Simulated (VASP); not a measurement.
# Mo (P6/mmm) in VASP: further runs

The runs below take Mo through single point, with PBEsol.

Program: VASP 6.6.1. These are calculated values, not measurements. Logs are shortened: lines on timing, memory, paths and dates and some standing lists are left out, and cuts for length are marked.

**1. The cell of the first run**

It takes space group P6/mmm (No. 191, hexagonal). Conventional cell: a = 2.872 Å, b = 2.872 Å, c = 2.619 Å, α = 90.00°, β = 90.00°, γ = 120.00°. Mo (site symmetry 6/mmm) has 8 Mo at 2.62 to 2.87 Å within 3.5 Å.

This isn't the form of Mo at room conditions, which is bcc.

**2. Single point, PBEsol (strain +0.050 along x and y, +0.025 along z)**

INCAR

```
SYSTEM = Mo
ALGO = Normal
EDIFF = 1E-6
ENCUT = 520
GGA = PS
ISIF = 2
ISMEAR = 0
LASPH = .TRUE.
LCHARG = .FALSE.
LREAL = .FALSE.
LWAVE = .FALSE.
NBANDS = 13
NELM = 100
PREC = Accurate
SIGMA = 0.15
```

KPOINTS

```
k-points
0
G
  18 18 18
  0 0 0
```

POSCAR

```
Mo
1.0
    2.8722859171      0.0000000000      0.0000000000
   -1.4361429585      2.4874725711      0.0000000000
    0.0000000000      0.0000000000      2.6190602175
Mo
1
Direct
    0.0000000000      0.0000000000      0.5000000000
```

Potentials or basis: VASP PAW PBE potentials, release 64 (Mo_sv).

Started as:

```bash
$ cat potpaw_PBE.64/Mo_sv/POTCAR > POTCAR
$ mpirun -np 1 vasp_std > vasp.out
```

OUTCAR:

```text
SYSTEM = Mo
   EDIFF = 1E-6
   ENCUT = 520
   GGA = PS
   ISIF = 2
   ISMEAR = 0
   LASPH = .TRUE.
   LREAL = .FALSE.
   NELM = 100
   PREC = Accurate

 ion  position               nearest neighbor table
   1  0.000  0.000  0.500-

  LATTYP: Found a hexagonal cell.
 ALAT       =     2.8722859171
 C/A-ratio  =     0.9118382686

  Lattice vectors:

 A1 = (   2.8722859171,   0.0000000000,   0.0000000000)
 A2 = (  -1.4361429585,   2.4874725711,   0.0000000000)
 A3 = (   0.0000000000,   0.0000000000,   2.6190602175)

Analysis of symmetry for initial positions (statically):
=====================================================================
 Subroutine PRICEL returns:
 Original cell was already a primitive cell.

 Routine SETGRP: Setting up the symmetry group for a
 hexagonal supercell.

 Subroutine GETGRP returns: Found 24 space group operations
 (whereof 24 operations were pure point group operations)
 out of a pool of 24 trial point group operations.

The static configuration has the point symmetry D_6h.

Analysis of symmetry for dynamics (positions and initial velocities):
=====================================================================
 Subroutine PRICEL returns:
 Original cell was already a primitive cell.

 Routine SETGRP: Setting up the symmetry group for a
 hexagonal supercell.

 Subroutine GETGRP returns: Found 24 space group operations
 (whereof 24 operations were pure point group operations)
 out of a pool of 24 trial point group operations.

The dynamic configuration has the point symmetry D_6h.

 Subroutine INISYM returns: Found 24 space group operations
 (whereof 24 operations are pure point group operations),
 and found     1 'primitive' translations

----------------------------------------------------------------------------------------

                                     Primitive cell

  volume of cell :      18.7125

  direct lattice vectors                    reciprocal lattice vectors
     2.872285917  0.000000000  0.000000000     0.348154755  0.201007242  0.000000000
    -1.436142959  2.487472571  0.000000000     0.000000000  0.402014483  0.000000000
     0.000000000  0.000000000  2.619060217     0.000000000  0.000000000  0.381816345

  length of vectors
     2.872285917  2.872285917  2.619060217     0.402014483  0.402014483  0.381816345

  position of ions in fractional coordinates (direct lattice)
     0.000000000  0.000000000  0.500000000

  ion indices of the primitive-cell ions
   primitive index   ion index
                 1           1

----------------------------------------------------------------------------------------

 KPOINTS: k-points

Automatic generation of k-mesh.
 Grid dimensions read from file:
 generate k-points for:   18   18   18

 Generating k-lattice:

  Cartesian coordinates                     Fractional coordinates (reciprocal lattice)
     0.019341931  0.011167069  0.000000000     0.055555556  0.000000000  0.000000000
     0.000000000  0.022334138  0.000000000     0.000000000  0.055555556  0.000000000
     0.000000000  0.000000000  0.021212019     0.000000000  0.000000000  0.055555556

  Length of vectors
     0.022334138  0.022334138  0.021212019

  Shift w.r.t. Gamma in fractional coordinates (k-lattice)
     0.000000000  0.000000000  0.000000000

 Subroutine IBZKPT returns following result:
 ===========================================

 Found    370 irreducible k-points:

 Following reciprocal coordinates:
            Coordinates               Weight
  0.000000  0.000000  0.000000      1.000000
  0.055556  0.000000  0.000000      6.000000
  0.111111  0.000000  0.000000      6.000000
  0.166667  0.000000  0.000000      6.000000
  0.222222  0.000000  0.000000      6.000000
  0.277778  0.000000  0.000000      6.000000
[... 16 lines left out ...]
  0.333333  0.111111  0.000000     12.000000
  0.388889  0.111111  0.000000     12.000000
 [... further k-points ...]
   k-points           NKPTS =    370   k-points in BZ     NKDIM =    370   number of bands    NBANDS=     13
   number of dos      NEDOS =    301   number of ions     NIONS =      1
   total plane-waves  NPLWV =  11520
   dimension x,y,z NGX =    24 NGY =   24 NGZ =   20
   dimension x,y,z NGXF=    48 NGYF=   48 NGZF=   40
   ions per type =               1
   NGX,Y,Z   is equivalent  to a cutoff of  13.89, 13.89, 12.70 a.u.
   NGXF,Y,Z  is equivalent  to a cutoff of  27.78, 27.78, 25.39 a.u.
 SYSTEM =  Mo
   PREC   = accura    normal or accurate (medium, high low for compatibility)
   ISTART =      0    job   : 0-new  1-cont  2-samecut
   ICHARG =      2    charge: 1-file 2-atom 10-const
   ISPIN  =      1    spin polarized calculation?
   LNONCOLLINEAR =      F non collinear calculations
   LSORBIT =      F    spin-orbit coupling
   LASPH  =      T    aspherical Exc in radial PAW
   ENCUT  =  520.0 eV  38.22 Ry    6.18 a.u.   5.34  5.34  4.87*2*pi/ulx,y,z
   NELM   =    100;   NELMIN=  2; NELMDL= -5     # of ELM steps
   EDIFF  = 0.1E-05   stopping-criterion for ELM
   LREAL  =      F    real-space projection
   EDIFFG = 0.1E-04   stopping-criterion for IOM
   NSW    =      0    number of steps for IOM
   IBRION =     -1    ionic relax: 0-MD 1-quasi-New 2-CG
   NFREE  =      0    steps in history (QN), initial steepest desc. (CG)
   ISIF   =      2    stress and relaxation
   ISYM   =      2    0-nonsym 1-usesym 2-fastsym
   POTIM  = 0.5000    time-step for ionic-motion
   TEBEG  =    0.0;   TEEND  =   0.0 temperature during run
   PSTRESS=    0.0 pullay stress
   NELECT =      14.0000    total number of electrons
   NUPDOWN=      -1.0000    fix difference up-down
   EMIN   =  10.00;   EMAX   =-10.00  energy-range for DOS
   EFERMI =   0.00;   METHOD = LEGACY
   ISMEAR =     0;   SIGMA  =   0.15  broadening in eV -4-tet -1-fermi 0-gaus
   EFERMI_NEDOS =   21; number of points for ismear=-14 and -15
   IALGO  =     38    algorithm
   IMIX   =      4    mixing-type and parameters
     AMIX     =   0.40;   BMIX     =  1.00
     AMIX_MAG =   1.60;   BMIX_MAG =  1.00
  volume/ion in A,a.u.               =      18.71       126.28
  Fermi-wavevector in a.u.,A,eV,Ry     =   1.486188  2.808488 30.051925  2.208754
  Thomas-Fermi vector in A             =   2.599506
   LORBIT       =      0    0 simple, 1 ext, 2 COOP (PROOUT), +10 PAW based schemes
   GGA     = PS    functional components
   LHFCALC =     F    Hartree Fock is set to
   AEXX    =    0.0000 exact exchange contribution
   IVDW    =     0    specifies the selected vdW correction
   LEPSILON=     F    determine dielectric tensor
   LRPA    =     F    only Hartree local field effects (RPA)
 non-spin polarized calculation
 Gauss-broadening in eV      SIGMA  =   0.15
  energy-cutoff  :      520.00
  volume of cell :       18.71
 maximum number of plane-waves:       532
 NGX is ok and might be reduce to    24

 number of electron      13.9999998 magnetization

 Free energy of the ion-electron system (eV)
  ---------------------------------------------------
  ext. energy  EPLUGINS =         0.00000000
  ---------------------------------------------------
  free energy    TOTEN  =       -10.68083072 eV

  energy without entropy =      -10.66857875  energy(sigma->0) =      -10.67470474

 E-fermi :   9.6201     XC(G=0): -12.4551

 val. band max:        9.6189863010   @ k =   0.2778   0.0556   0.2778
 cond. band min:       9.6213975072   @ k =   0.3333   0.3333   0.5000
 fundamental gap:      0.0024112062
 Fermi energy:         9.6200882041

 k-point     1 :       0.0000    0.0000    0.0000
  band No.  band energies     occupation
      1     -51.2908      2.00000
      2     -24.8501      2.00000
      3     -24.8501      2.00000
      4     -24.6988      2.00000
      5       3.2781      2.00000
      6       5.9125      2.00000
      7       8.9160      2.00000
      8       8.9160      2.00000
      9      13.1899      0.00000
     10      13.1899      0.00000
     11      22.3843      0.00000
     12      24.9944      0.00000
     13      28.4882      0.00000

 k-point     2 :       0.0556    0.0000    0.0000
  band No.  band energies     occupation
      1     -51.2871      2.00000
      2     -24.8779      2.00000
      3     -24.8565      2.00000
      4     -24.6960      2.00000
      5       3.3822      2.00000
      6       5.9529      2.00000
      7       8.8180      2.00000
      8       9.0084      2.00000
      9      13.0944      0.00000
     10      13.1737      0.00000
     11      22.6048      0.00000
     12      25.1951      0.00000
     13      27.8978      0.00000

 k-point     3 :       0.1111    0.0000    0.0000
  band No.  band energies     occupation
      1     -51.2763      2.00000
      2     -24.9572      2.00000
      3     -24.8746      2.00000
      4     -24.6880      2.00000
      5       3.6814      2.00000
      6       6.0704      2.00000
      7       8.5621      2.00000
      8       9.2818      1.99857
      9      12.8323      0.00000
     10      13.1275      0.00000
     11      23.1832      0.00000
     12      25.7667      0.00000
     13      26.6915      0.00000
[... 305 lines left out ...]
 k-point    23 :       0.3333    0.1111    0.0000
  band No.  band energies     occupation
      1     -51.1755      2.00000
      2     -25.6089      2.00000
      3     -25.0930      2.00000
      4     -24.6136      2.00000
      5       5.8693      2.00000
      6       6.6341      2.00000
      7       8.9088      2.00000
      8      11.0928      0.00000
      9      12.5527      0.00000
     10      13.1202      0.00000
     11      19.0776      0.00000
     12      21.6797      0.00000
     13      26.9861      0.00000

 k-point    24 :       0.3889    0.1111    0.0000
  band No.  band energies     occupation
      1     -51.1651      2.00000
      2     -25.6721      2.00000
      3     -25.1156      2.00000
      4     -24.6060      2.00000
      5       5.8269      2.00000
      6       6.7233      2.00000
      7       9.4906      1.77767
      8      10.9504      0.00000
      9      12.4949      0.00000
     10      13.7415      0.00000
     11      18.1901      0.00000
     12      21.0832      0.00000
     13      26.6192      0.00000

 [... further k-points ...]

------------------------ aborting loop because EDIFF is reached ----------------------------------------

  FORCE on cell =-STRESS in cart. coord.  units (eV):
  Direction    XX          YY          ZZ          XY          YZ          ZX
  --------------------------------------------------------------------------------------
  -------------------------------------------------------------------------------------
  Total       -2.7110554     -2.7110554     -2.7855383     -0.0000000      0.0000000      0.0000000
  in kB     -232.1226504   -232.1226504   -238.4999325     -0.0000000      0.0000000      0.0000000
  external PRESSURE =    -234.2484111 kB  Pullay stress =       0.0000000 kB

 VOLUME and BASIS-vectors are now :
 -----------------------------------------------------------------------------
  energy-cutoff  :      520.00
  volume of cell :       18.71
      direct lattice vectors                 reciprocal lattice vectors
     2.872285917  0.000000000  0.000000000     0.348154755  0.201007242  0.000000000
    -1.436142959  2.487472571  0.000000000     0.000000000  0.402014483  0.000000000
     0.000000000  0.000000000  2.619060217     0.000000000  0.000000000  0.381816345

 POSITION                                       TOTAL-FORCE (eV/Angst)
 -----------------------------------------------------------------------------------
      0.00000      0.00000      1.30953         0.000000      0.000000      0.000000
 -----------------------------------------------------------------------------------
    total drift:                                0.000000      0.000000     -0.000000

  FREE ENERGIE OF THE ION-ELECTRON SYSTEM (eV)
  ---------------------------------------------------
  free  energy   TOTEN  =       -10.6808307247 eV

  energy  without entropy=      -10.6685787487  energy(sigma->0) =      -10.67470474
```

It took 25 s on 1 thread of Intel Xeon Platinum 8559C (Emerald Rapids), shared host; peak memory 0.2 GiB.

Results:

* Free energy: -10.6808 eV
* Pressure: -23.4 GPa
* Band gap on the k mesh: zero (bands 7 and 8 overlap by 1.44 eV)

Levels at points of the mesh, in eV from the Fermi level:
```csv
k point,band 4,band 5,band 6,band 7,band 8,band 9,band 10,band 11
"(0.00, 0.00, 0.00)",-34.32,-6.34,-3.71,-0.70,-0.70,3.57,3.57,12.76
"(0.50, 0.00, 0.00)",-34.23,-4.19,-2.90,0.73,1.20,3.06,3.62,8.49
"(0.00, 0.00, 0.50)",-34.34,-3.28,0.06,0.06,0.17,0.52,0.52,9.06
"(0.50, 0.00, 0.50)",-34.54,-4.47,-2.70,-0.49,3.95,5.23,6.09,6.35
```

Caveat: the cell differs from its parent crystal (strain +0.050 along x and y, +0.025 along z); the cell stands under tension; the PAW data sets were made with another functional, which shifts forces and pressure a little.

[end of part 1 of 2]
